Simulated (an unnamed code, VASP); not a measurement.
# Two plane-wave programs on GaSb

```
CELL_PARAMETERS angstrom
-4.26971 4.26971 4.26971
4.26971 -4.26971 4.26971
4.26971 4.26971 -4.26971
ATOMIC_POSITIONS crystal
Ga 0.31174 0.31174 0.31174
Ga 0.00000 0.00000 0.68826
Ga 0.00000 0.68826 0.00000
Ga 0.68826 0.00000 0.00000
Sb 0.67170 0.67170 0.67170
Sb 0.00000 0.00000 0.32830
Sb 0.00000 0.32830 0.00000
Sb 0.32830 0.00000 0.00000
```

Alike in both runs: functional PBE; k mesh 6 × 6 × 6; occupations gaussian, width 0.1 eV; no spin polarisation.

The unnamed code relaxed the structure, and its values are those at the end. VASP's run is a single point on that final structure, the one shown.

|  | VASP | unnamed code |
| --- | --- | --- |
| version | VASP 6.6.1 | unnamed code |
| potentials or method | VASP PAW PBE potentials, release 64 (Ga_d, Sb) | scalar-relativistic, plane waves, PAW |
| plane-wave cutoff (eV) | 520 | 420 |
| valence electrons in the cell | 72 | 112 |

```tsv
	VASP	unnamed code	unnamed code less VASP
gap on the k mesh at the Fermi level (eV)	none	none	-
pressure (GPa)	0.1	0.0	-0.05
```

A gap of «none» marks a metal or a gap that the smearing closes. The functional is the same, so the differences come from potentials, cutoffs and numerics. VASP's potentials hold 72 valence electrons a cell and the unnamed code's 112, so a difference there can come from the potentials and not from the codes.

Spin-orbit coupling is off throughout.

Time and hardware:

- unnamed code: 122 s of wall time on 1 thread of an Arm Neoverse V2, started by `dft run input.yaml --threads 1 --pin off --max-ram 2560MiB --backend cpu --events-out ev --progress --plain --runs-dir out`.

Each time is that of a single run on a shared host, so it is rough. The unnamed code's time covers its whole relaxation, of 4 steps. The unnamed code was a development build.
